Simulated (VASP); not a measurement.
# CaCu2Cl4 (I4/mmm) in VASP: settings compared

CaCu2Cl4 is run at these levels: PBEsol, r2SCAN+rVV10; tasks: single point, relaxation of cell and atoms.

Everything below comes from runs of VASP 6.6.1. Logs are shortened: lines on timing, memory, paths and dates and some standing lists are left out, and cuts for length are marked.

### 1 The cell of the first run

The structure is tetragonal, space group I4/mmm (No. 139). The conventional cell has a = 6.732 Å, b = 6.732 Å, c = 6.205 Å, α = 90.00°, β = 90.00°, γ = 90.00°. Within 3.4 Å of Ca (site symmetry 4/mmm) lie 4 Cl at 2.57 Å. Cu (site symmetry -4m2) has 8 Cl at 2.85 Å and 2 Cu at 3.10 Å and 4 Ca at 3.71 Å within 3.8 Å. Cl (site symmetry m2m) has 1 Ca at 2.57 Å and 4 Cu at 2.85 Å and 4 Cl at 3.10 to 3.12 Å within 3.4 Å.

### 2 Single point, PBEsol

The input, INCAR:

```
PREC = Accurate
ENCUT = 600
EDIFF = 1E-6
ISMEAR = -1
SIGMA = 0.03
LREAL = F
LASPH = T
NELM = 120
ALGO = Normal
ISIF = 2
LWAVE = F
LCHARG = F
GGA = PS
NBANDS = 39
GGA_COMPAT = F
```

The input, KPOINTS:

```
regular mesh
0
Gamma
  4 4 4
```

The input, POSCAR:

```
CaCu2Cl4
1.0
   -3.3660905060      3.3660905060      3.1023460305
    3.3660905060     -3.3660905060      3.1023460305
    3.3660905060      3.3660905060     -3.1023460305
Ca Cu Cl
1 2 4
Direct
    0.0000000000      0.0000000000      0.0000000000
    0.7500000000      0.2500000000      0.5000000000
    0.2500000000      0.7500000000      0.5000000000
    0.2695953889      0.2695953889      0.5391907779
    0.7304046111      0.7304046111      0.4608092221
    0.2695953889      0.7304046111      0.0000000000
    0.7304046111      0.2695953889      0.0000000000
```

Potentials or basis: VASP PAW PBE potentials, release 64 (Ca_sv, Cu, Cl).

Command:

```bash
$ cat potpaw_PBE.64/Ca_sv/POTCAR potpaw_PBE.64/Cu/POTCAR potpaw_PBE.64/Cl/POTCAR > POTCAR
$ mpirun -np 1 vasp_std > vasp.out
```

OUTCAR:

```text
PREC = Accurate
   ENCUT = 600
   EDIFF = 1E-6
   ISMEAR = -1
   LREAL = F
   LASPH = T
   NELM = 120
   ISIF = 2
   GGA = PS

 ion  position               nearest neighbor table
   1  0.000  0.000  0.000-   6 2.57   7 2.57   5 2.57   4 2.57
   2  0.750  0.250  0.500-
   3  0.250  0.750  0.500-
   4  0.270  0.270  0.539-   1 2.57
   5  0.730  0.730  0.461-   1 2.57
   6  0.270  0.730  0.000-   1 2.57
   7  0.730  0.270  0.000-   1 2.57

  LATTYP: Found a body centered tetragonal cell.
 ALAT       =     6.7321810120
 C/A-ratio  =     0.9216466476

  Lattice vectors:

 A1 = (  -3.3660905060,   3.3660905060,   3.1023460305)
 A2 = (   3.3660905060,  -3.3660905060,   3.1023460305)
 A3 = (   3.3660905060,   3.3660905060,  -3.1023460305)

Analysis of symmetry for initial positions (statically):
=====================================================================
 Subroutine PRICEL returns:
 Original cell was already a primitive cell.

 Routine SETGRP: Setting up the symmetry group for a
 body centered tetragonal supercell.

 Subroutine GETGRP returns: Found 16 space group operations
 (whereof 16 operations were pure point group operations)
 out of a pool of 16 trial point group operations.

The static configuration has the point symmetry D_4h.

Analysis of symmetry for dynamics (positions and initial velocities):
=====================================================================
 Subroutine PRICEL returns:
 Original cell was already a primitive cell.

 Routine SETGRP: Setting up the symmetry group for a
 body centered tetragonal supercell.

 Subroutine GETGRP returns: Found 16 space group operations
 (whereof 16 operations were pure point group operations)
 out of a pool of 16 trial point group operations.

The dynamic configuration has the point symmetry D_4h.

 Subroutine INISYM returns: Found 16 space group operations
 (whereof 16 operations are pure point group operations),
 and found     1 'primitive' translations

----------------------------------------------------------------------------------------

                                     Primitive cell

  volume of cell :     140.6053

  direct lattice vectors                    reciprocal lattice vectors
    -3.366090506  3.366090506  3.102346031     0.000000000  0.148540272  0.161168353
     3.366090506 -3.366090506  3.102346031     0.148540272  0.000000000  0.161168353
     3.366090506  3.366090506 -3.102346031     0.148540272  0.148540272  0.000000000

  length of vectors
     5.682049057  5.682049057  5.682049057     0.219179037  0.219179037  0.210067667

  position of ions in fractional coordinates (direct lattice)
     0.000000000  0.000000000  0.000000000
     0.750000000  0.250000000  0.500000000
     0.250000000  0.750000000  0.500000000
     0.269595389  0.269595389  0.539190778
     0.730404611  0.730404611  0.460809222
     0.269595389  0.730404611  0.000000000
     0.730404611  0.269595389  0.000000000

  ion indices of the primitive-cell ions
   primitive index   ion index
                 1           1
                 2           2
                 3           3
                 4           4
                 5           5
                 6           6
                 7           7

----------------------------------------------------------------------------------------

 KPOINTS: regular mesh

Automatic generation of k-mesh.
 Grid dimensions read from file:
 generate k-points for:    4    4    4

 Generating k-lattice:

  Cartesian coordinates                     Fractional coordinates (reciprocal lattice)
     0.000000000  0.037135068  0.040292088     0.250000000  0.000000000  0.000000000
     0.037135068  0.000000000  0.040292088     0.000000000  0.250000000  0.000000000
     0.037135068  0.037135068  0.000000000     0.000000000  0.000000000  0.250000000

  Length of vectors
     0.054794759  0.054794759  0.052516917

  Shift w.r.t. Gamma in fractional coordinates (k-lattice)
     0.000000000  0.000000000  0.000000000

 Subroutine IBZKPT returns following result:
 ===========================================

 Found     13 irreducible k-points:

 Following reciprocal coordinates:
            Coordinates               Weight
  0.000000  0.000000  0.000000      1.000000
  0.250000  0.000000  0.000000      8.000000
  0.500000  0.000000  0.000000      4.000000
  0.250000  0.250000  0.000000      8.000000
  0.500000  0.250000  0.000000     16.000000
 -0.250000  0.250000  0.000000      4.000000
  0.500000  0.500000  0.000000      2.000000
  0.250000  0.250000  0.250000      2.000000
 -0.250000  0.250000  0.250000      4.000000
  0.500000  0.500000  0.250000      4.000000
 -0.250000  0.500000  0.250000      8.000000
 -0.250000 -0.250000  0.250000      2.000000
  0.500000  0.500000  0.500000      1.000000
   k-points           NKPTS =     13   k-points in BZ     NKDIM =     13   number of bands    NBANDS=     39
   number of dos      NEDOS =    301   number of ions     NIONS =      7
   total plane-waves  NPLWV = 110592
   dimension x,y,z NGX =    48 NGY =   48 NGZ =   48
   dimension x,y,z NGXF=    96 NGYF=   96 NGZF=   96
   ions per type =               1   2   4
   NGX,Y,Z   is equivalent  to a cutoff of  14.04, 14.04, 14.04 a.u.
   NGXF,Y,Z  is equivalent  to a cutoff of  28.09, 28.09, 28.09 a.u.
 SYSTEM =  unknown system
   PREC   = accura    normal or accurate (medium, high low for compatibility)
   ISTART =      0    job   : 0-new  1-cont  2-samecut
   ICHARG =      2    charge: 1-file 2-atom 10-const
   ISPIN  =      1    spin polarized calculation?
   LNONCOLLINEAR =      F non collinear calculations
   LSORBIT =      F    spin-orbit coupling
   LASPH  =      T    aspherical Exc in radial PAW
   ENCUT  =  600.0 eV  44.10 Ry    6.64 a.u.  11.35 11.35 11.35*2*pi/ulx,y,z
   NELM   =    120;   NELMIN=  2; NELMDL= -5     # of ELM steps
   EDIFF  = 0.1E-05   stopping-criterion for ELM
   LREAL  =      F    real-space projection
   EDIFFG = 0.1E-04   stopping-criterion for IOM
   NSW    =      0    number of steps for IOM
   IBRION =     -1    ionic relax: 0-MD 1-quasi-New 2-CG
   NFREE  =      0    steps in history (QN), initial steepest desc. (CG)
   ISIF   =      2    stress and relaxation
   ISYM   =      2    0-nonsym 1-usesym 2-fastsym
   POTIM  = 0.5000    time-step for ionic-motion
   TEBEG  =    0.0;   TEEND  =   0.0 temperature during run
   PSTRESS=    0.0 pullay stress
   NELECT =      60.0000    total number of electrons
   NUPDOWN=      -1.0000    fix difference up-down
   EMIN   =  10.00;   EMAX   =-10.00  energy-range for DOS
   EFERMI =   0.00;   METHOD = LEGACY
   ISMEAR =    -1;   SIGMA  =   0.03  broadening in eV -4-tet -1-fermi 0-gaus
   EFERMI_NEDOS =   21; number of points for ismear=-14 and -15
   IALGO  =     38    algorithm
   IMIX   =      4    mixing-type and parameters
     AMIX     =   0.40;   BMIX     =  1.00
     AMIX_MAG =   1.60;   BMIX_MAG =  1.00
  volume/ion in A,a.u.               =      20.09       135.55
  Fermi-wavevector in a.u.,A,eV,Ry     =   1.232512  2.329111 20.668432  1.519087
  Thomas-Fermi vector in A             =   2.367280
   LORBIT       =      0    0 simple, 1 ext, 2 COOP (PROOUT), +10 PAW based schemes
   GGA     = PS    functional components
   LHFCALC =     F    Hartree Fock is set to
   AEXX    =    0.0000 exact exchange contribution
   IVDW    =     0    specifies the selected vdW correction
   LEPSILON=     F    determine dielectric tensor
   LRPA    =     F    only Hartree local field effects (RPA)
 non-spin polarized calculation
  energy-cutoff  :      600.00
  volume of cell :      140.61
 maximum number of plane-waves:      4713
 NGX is ok and might be reduce to    48
   NGX = 23   NGY = 23   NGZ = 23

 number of electron      59.9999992 magnetization

 Free energy of the ion-electron system (eV)
  ---------------------------------------------------
  ext. energy  EPLUGINS =         0.00000000
  ---------------------------------------------------
  free energy    TOTEN  =       -24.09263152 eV

  energy without entropy =      -24.09080648  energy(sigma->0) =      -24.09171900

 E-fermi :   3.6403     XC(G=0):  -9.8661

 val. band max:        3.6097779020   @ k =   0.5000   0.5000   0.5000
 cond. band min:       3.6549014430   @ k =   0.0000   0.0000   0.0000
 fundamental gap:      0.0451235410
 Fermi energy:         3.6402720671

 k-point     1 :       0.0000    0.0000    0.0000
  band No.  band energies     occupation
      1     -36.4876      2.00000
      2     -17.6892      2.00000
      3     -17.6655      2.00000
      4     -17.6655      2.00000
      5     -12.1250      2.00000
      6     -11.1997      2.00000
[... 31 lines left out ...]
     38       9.6930      0.00000
     39      10.2687      0.00000

 k-point     2 :       0.2500    0.0000    0.0000
  band No.  band energies     occupation
      1     -36.4875      2.00000
      2     -17.6904      2.00000
      3     -17.6692      2.00000
      4     -17.6684      2.00000
      5     -11.9382      2.00000
      6     -11.2077      2.00000
[... 31 lines left out ...]
     38       9.9267      0.00000
     39      10.0968      0.00000

 k-point     3 :       0.5000    0.0000    0.0000
  band No.  band energies     occupation
      1     -36.4875      2.00000
      2     -17.6925      2.00000
      3     -17.6720      2.00000
      4     -17.6713      2.00000
      5     -11.5089      2.00000
      6     -11.4498      2.00000
[... 31 lines left out ...]
     38       9.9753      0.00000
     39      10.0289      0.00000

 k-point     4 :       0.2500    0.2500    0.0000
  band No.  band energies     occupation
      1     -36.4875      2.00000
      2     -17.6917      2.00000
      3     -17.6723      2.00000
      4     -17.6717      2.00000
      5     -11.6261      2.00000
      6     -11.3087      2.00000
[... 31 lines left out ...]
     38       9.9460      0.00000
     39       9.9697      0.00000

 k-point     5 :       0.5000    0.2500    0.0000
  band No.  band energies     occupation
      1     -36.4875      2.00000
      2     -17.6910      2.00000
      3     -17.6761      2.00000
      4     -17.6688      2.00000
      5     -11.6756      2.00000
      6     -11.3736      2.00000
[... 31 lines left out ...]
     38       9.4021      0.00000
     39       9.8621      0.00000

 k-point     6 :      -0.2500    0.2500    0.0000
  band No.  band energies     occupation
      1     -36.4875      2.00000
      2     -17.6897      2.00000
      3     -17.6730      2.00000
      4     -17.6656      2.00000
      5     -11.9540      2.00000
      6     -11.3400      2.00000
[... 31 lines left out ...]
     38       9.7762      0.00000
     39       9.7811      0.00000

 k-point     7 :       0.5000    0.5000    0.0000
  band No.  band energies     occupation
      1     -36.4875      2.00000
      2     -17.6903      2.00000
      3     -17.6803      2.00000
      4     -17.6656      2.00000
      5     -11.7008      2.00000
      6     -11.5028      2.00000
[... 31 lines left out ...]
     38       9.2175      0.00000
     39       9.2299      0.00000

 k-point     8 :       0.2500    0.2500    0.2500
  band No.  band energies     occupation
      1     -36.4875      2.00000
      2     -17.6910      2.00000
      3     -17.6727      2.00000
      4     -17.6727      2.00000
      5     -11.5383      2.00000
      6     -11.1934      2.00000
[... 31 lines left out ...]
     38       9.9298      0.00000
     39      10.7811      0.00000

 k-point     9 :      -0.2500    0.2500    0.2500
  band No.  band energies     occupation
      1     -36.4875      2.00000
      2     -17.6903      2.00000
      3     -17.6738      2.00000
      4     -17.6715      2.00000
      5     -11.8026      2.00000
      6     -11.3736      2.00000
[... 31 lines left out ...]
     38       9.9546      0.00000
     39      10.0701      0.00000

 k-point    10 :       0.5000    0.5000    0.2500
  band No.  band energies     occupation
      1     -36.4875      2.00000
      2     -17.6909      2.00000
      3     -17.6796      2.00000
      4     -17.6723      2.00000
      5     -11.5795      2.00000
      6     -11.4722      2.00000
[... 31 lines left out ...]
     38       9.2709      0.00000
     39       9.6090      0.00000

 k-point    11 :      -0.2500    0.5000    0.2500
  band No.  band energies     occupation
      1     -36.4875      2.00000
      2     -17.6917      2.00000
      3     -17.6758      2.00000
      4     -17.6751      2.00000
      5     -11.4764      2.00000
      6     -11.4123      2.00000
[... 31 lines left out ...]
     38       9.4682      0.00000
     39       9.8423      0.00000

 k-point    12 :      -0.2500   -0.2500    0.2500
  band No.  band energies     occupation
      1     -36.4875      2.00000
      2     -17.6910      2.00000
      3     -17.6720      2.00000
      4     -17.6720      2.00000
      5     -11.7769      2.00000
      6     -11.1512      2.00000
[... 31 lines left out ...]
     38       9.8959      0.00000
     39      10.1923      0.00000

 k-point    13 :       0.5000    0.5000    0.5000
  band No.  band energies     occupation
      1     -36.4874      2.00000
      2     -17.6915      2.00000
      3     -17.6789      2.00000
      4     -17.6789      2.00000
      5     -11.4409      2.00000
      6     -11.4409      2.00000
[... 31 lines left out ...]
     38       8.4674      0.00000
     39       8.4770      0.00000

------------------------ aborting loop because EDIFF is reached ----------------------------------------

  FORCE on cell =-STRESS in cart. coord.  units (eV):
  Direction    XX          YY          ZZ          XY          YZ          ZX
  --------------------------------------------------------------------------------------
  -------------------------------------------------------------------------------------
  Total        0.1510565      0.1510565      0.0190353      0.0000000      0.0000000      0.0000000
  in kB        1.7212670      1.7212670      0.2169044      0.0000000      0.0000000      0.0000000
  external PRESSURE =       1.2198128 kB  Pullay stress =       0.0000000 kB

 VOLUME and BASIS-vectors are now :
 -----------------------------------------------------------------------------
  energy-cutoff  :      600.00
  volume of cell :      140.61
      direct lattice vectors                 reciprocal lattice vectors
    -3.366090506  3.366090506  3.102346031     0.000000000  0.148540272  0.161168353
     3.366090506 -3.366090506  3.102346031     0.148540272  0.000000000  0.161168353
     3.366090506  3.366090506 -3.102346031     0.148540272  0.148540272  0.000000000

 POSITION                                       TOTAL-FORCE (eV/Angst)
 -----------------------------------------------------------------------------------
      0.00000      0.00000      0.00000         0.000000     -0.000000      0.000000
     -0.00000      3.36609      1.55117        -0.000000      0.000000      0.000000
      3.36609     -0.00000      1.55117         0.000000     -0.000000      0.000000
      1.81496      1.81496     -0.00000         0.019365      0.019365     -0.000000
      1.55113      1.55113      3.10235        -0.019365     -0.019365      0.000000
      1.55113     -1.55113      3.10235        -0.019365      0.019365      0.000000
     -1.55113      1.55113      3.10235         0.019365     -0.019365      0.000000
 -----------------------------------------------------------------------------------
    total drift:                               -0.000000     -0.000000      0.000000

  FREE ENERGIE OF THE ION-ELECTRON SYSTEM (eV)
  ---------------------------------------------------
  free  energy   TOTEN  =       -24.0926315199 eV

  energy  without entropy=      -24.0908064808  energy(sigma->0) =      -24.09171900
```

Run time: 3.7 min. Hardware: 1 thread of Oxide Virtual Turin-like, shared host; peak memory 0.33 GiB.

Results:

```
Free energy            : -24.0926 eV
Pressure               : 0.1 GPa
Largest force          : 0.027 eV/Å
Band gap on the k mesh : 0.05 eV (least direct gap 0.90 eV)
```

Forces in eV/Å, atoms in the order of the input:
```
Ca   0.000  0.000  0.000
Cu   0.000  0.000  0.000
Cu   0.000  0.000  0.000
Cl   0.019  0.019  0.000
Cl  -0.019 -0.019  0.000
Cl  -0.019  0.019  0.000
Cl   0.019 -0.019  0.000
```

Stress tensor (GPa, compression positive):
```
0.17 0.00 0.00
0.00 0.17 0.00
0.00 0.00 0.02
```

Caveat: semilocal functionals underestimate gaps, and a narrow one can read as zero; the PAW data sets were made with another functional, which shifts forces and pressure a little.

[end of part 1 of 2]
